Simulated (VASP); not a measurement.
A run of VASP 6.6.1 is set up as follows.

File INCAR:

```
PREC = Accurate ; ENCUT = 520
EDIFF = 1E-6 ; ISMEAR = -1
SIGMA = 0.02 ; LREAL = Auto
LASPH = T ; NELM = 120
ALGO = Normal ; ISIF = 2
LWAVE = F ; LCHARG = T
GGA = PE ; IVDW = 12
LELF = T ; LVHAR = T
NBANDS = 69 ; GGA_COMPAT = F
```

File KPOINTS:

```
Automatic mesh
0
Gamma
  1 1 1
```

The input POSCAR:

```
NaH20BrO10
1.0
    7.6471670000      0.0000000000      0.0000000000
    0.0000000000      7.6471670000      0.0000000000
    0.0000000000      0.0000000000      7.6471670000
O H Na Br
10 20 1 1
Direct
    0.6442778090      0.7396072297      0.4700825809
    0.0441601445     -0.0310310995      0.6797811529
    0.1688337655      0.5655035388      0.2964627293
    0.4922476520      0.5910031780      0.1863042876
    0.8525902468      0.3903014018      0.4534751235
    0.1782882471      0.6197850786     -0.0576814917
    0.8135431069      0.6625983191      0.8558071244
    0.2909704993      0.1110215064      0.1371619058
    0.3553734344     -0.0469977967      0.8381535280
    0.9987097183     -0.0393740584      0.3052633740
    0.7333434722      0.7879911606      0.3961074735
    0.5613451360      0.6955255456      0.3822592079
    0.0013076738     -0.0572499594      0.5605343783
   -0.0541769259      0.0593160840      0.7008870082
    0.1138199283      0.6801603783      0.2937558445
    0.0782773542      0.4934507119      0.3617810360
    0.3873722125      0.5366170243      0.2106008670
    0.5682758072      0.4886646257      0.1513632434
    0.8144715553      0.3127301915      0.5509360525
    0.8160538406      0.5078482005      0.4671141614
    0.2729376774      0.6937209557     -0.0116252202
    0.1628184660      0.5381077725      0.0341172097
    0.7752413410      0.5394415997      0.8799729364
    0.9274284189      0.6942832555      0.9142993739
    0.4048165811      0.1529586055      0.1686245377
    0.3222108266      0.0133382729      0.0715820643
    0.4134733817      0.0650567720      0.8168776751
    0.2449273045     -0.0480308590      0.7671076099
    0.9255453686      0.0459778111      0.2403896763
    1.1168711236      0.0090883330      0.2844059767
    0.5382646933      0.7470478937      0.7666499241
    0.6285595698      0.2688315817      0.8245014134
```

Potentials or basis: VASP PAW PBE potentials, release 64 (O, H, Na_pv, Br).

Command:

```bash
$ cat potpaw_PBE.64/O/POTCAR potpaw_PBE.64/H/POTCAR potpaw_PBE.64/Na_pv/POTCAR potpaw_PBE.64/Br/POTCAR > POTCAR
$ mpirun -np 1 vasp_gam > vasp.out
```

Estimate the largest force.

4.110 eV/Å.

Estimate the band gap on the k mesh.

3.45 eV.

Stress tensor (GPa, compression positive):
```
-0.39  0.49 -0.34
 0.49 -0.17  0.70
-0.34  0.70  0.41
```

Caveat: the k points lie up to 0.82 Å⁻¹ apart.

Timing: the PBE+D3(BJ) single point behind this (32 atoms in its input) took 2.3 min of wall time on one MPI rank of Intel Xeon (Emerald Rapids). The host was shared with other jobs.
